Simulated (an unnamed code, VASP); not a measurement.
## Two plane-wave programs on GaRe2Sb3

File INCAR:

```
PREC = Accurate ; ENCUT = 520
EDIFF = 1E-6 ; ISMEAR = 0
SIGMA = 0.1 ; LREAL = F
LASPH = T ; NELM = 100
ALGO = Fast ; ISIF = 2
LWAVE = F ; LCHARG = F
GGA = PE ; NBANDS = 30
```

KPOINTS

```
regular mesh
0
Gamma
  6 6 2
```

Contents of POSCAR:

```
GaRe2Sb3
1.0
    4.5521425200      0.0000000000      0.0000000000
   -2.2760712600      3.9422710700      0.0000000000
    0.0000000000      0.0000000000      7.5916200300
Ga Re Sb
1 2 3
Direct
    0.0000000000      0.0000000000      0.5000000000
    0.6666666700      0.3333333300      0.2012390000
    0.3333333300      0.6666666700      0.7987610000
    0.0000000000      0.0000000000      0.0000000000
    0.6666666700      0.3333333300      0.8357330000
    0.3333333300      0.6666666700      0.1642670000
```

Input for the unnamed code:

```yaml
crystal:
  lattice:
    - [4.55214252, 0.0, 0.0]
    - [-2.27607126, 3.94227107, 0.0]
    - [0.0, 0.0, 7.59162003]
  atoms:
    - { symbol: Ga, position: [0.0, 0.0, 0.5] }
    - { symbol: Re, position: [0.66666667, 0.33333333, 0.201239] }
    - { symbol: Re, position: [0.33333333, 0.66666667, 0.798761] }
    - { symbol: Sb, position: [0.0, 0.0, 0.0] }
    - { symbol: Sb, position: [0.66666667, 0.33333333, 0.835733] }
    - { symbol: Sb, position: [0.33333333, 0.66666667, 0.164267] }
basis:
  ecutwfc: 420
kpoints:
  mp_grid: { grid: [6, 6, 2] }
hamiltonian:
  xc: pbe
scf:
  occupations: { method: gaussian, width: 0.1 }
  lower_state_search: "off"
output:
  forces: true
  stress: true
  eigenvalues: true
```

Change from the starting cell: species swapped into the Ba2ClF3 type (P-3m1, No. 164).

Alike in both runs: task single point; functional PBE; k mesh 6 × 6 × 2; occupations gaussian, width 0.1 eV; no spin polarisation.

```csv
,VASP,unnamed code
version,VASP 6.6.1,unnamed code
potentials or method,"VASP PAW PBE potentials, release 64 (Ga_d, Re, Sb)","scalar-relativistic, plane waves, PAW"
plane-wave cutoff (eV),520,420
valence electrons in the cell,42,88
```

VASP gave:

| Quantity | Value |
| --- | --- |
| gap on the k mesh at the Fermi level (eV) | none |
| pressure (GPa) | 8.1 |
| traceless stress, the component that is largest in VASP (GPa) | -8.36 |
| rms of the force components (eV/Å) | 0.625 |

Q: What did the unnamed code give for the same quantities?

A: gap on the k mesh at the Fermi level (eV): none; pressure (GPa): 8.0; traceless stress, the component that is largest in VASP (GPa): -8.33; rms of the force components (eV/Å): 0.624.

Atom by atom the forces differ by 0.003 eV/Å (rms over components). A gap of «none» marks a metal or a gap that the smearing closes. VASP's potentials hold 42 valence electrons a cell and the unnamed code's 88, so a difference there can come from the potentials and not from the codes.

The k mesh is coarse, so the values compare programs but aren't converged. Neither program's run includes spin-orbit coupling.

Time and hardware:

|  | unnamed code | VASP |
| --- | --- | --- |
| wall time | 5.9 s | not given |
| run on | 1 thread | 1 core |
| processor | Intel Xeon Platinum 8259CL (Skylake/Cascade Lake) | virtual AMD Turin |
| launch command | `dft run input.yaml --threads 1 --pin off --max-ram 2560MiB --backend cpu --events-out ev --progress --plain --runs-dir out` | `mpirun -np 1 vasp_std > vasp.out` |

Each run was timed once on a host shared with other jobs, which can slow it. A time includes anything else that the run computed. The unnamed code was a development build.
